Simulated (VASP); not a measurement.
A run of VASP 6.6.1 is set up as follows.

Contents of INCAR:

```
SYSTEM = FeCo3
ALGO = Normal
EDIFF = 1E-6
ENCUT = 520
GGA = PS
ISIF = 2
ISMEAR = 0
ISPIN = 2
LASPH = .True.
LCHARG = .False.
LMAXMIX = 4
LORBIT = 11
LREAL = .False.
LWAVE = .False.
MAGMOM = 0.5 0.5 0.5 0.5
NBANDS = 30
NELM = 150
PREC = Accurate
SIGMA = 0.1
```

The input KPOINTS:

```
k-points
0
Gamma
  12 12 12
  0 0 0
```

Contents of POSCAR:

```
FeCo3
1.0
    3.5357026200      0.0000000000      0.0000000000
    0.0000000000      3.5357026200      0.0000000000
    0.0000000000      0.0000000000      3.5357026200
Fe Co
1 3
Direct
    0.0000000000      0.0000000000      0.0000000000
    0.5000000000      0.5000000000      0.0000000000
    0.5000000000      0.0000000000      0.5000000000
    0.0000000000      0.5000000000      0.5000000000
```

Potentials or basis: VASP PAW PBE potentials, release 64 (Fe, Co).

Command:

```bash
$ cat potpaw_PBE.64/Fe/POTCAR potpaw_PBE.64/Co/POTCAR > POTCAR
$ mpirun -np 1 vasp_std > vasp.out
```

Question: Estimate the net moment.

Answer: -2.52 μB per cell.

Question: Predict the site moments.

Answer: Fe +0.64; Co -1.07 μB.

Question: Predict the pressure.

Answer: -20.9 GPa.

Caveat: the cell stands under tension; the PAW data sets were made with another functional, which shifts forces and pressure a little.

Timing: the PBEsol single point behind this (4 atoms in its input) took 14 min of wall time on one MPI rank of Intel Xeon Platinum 8259CL (Skylake/Cascade Lake). The host was shared with other jobs, which can slow a run.
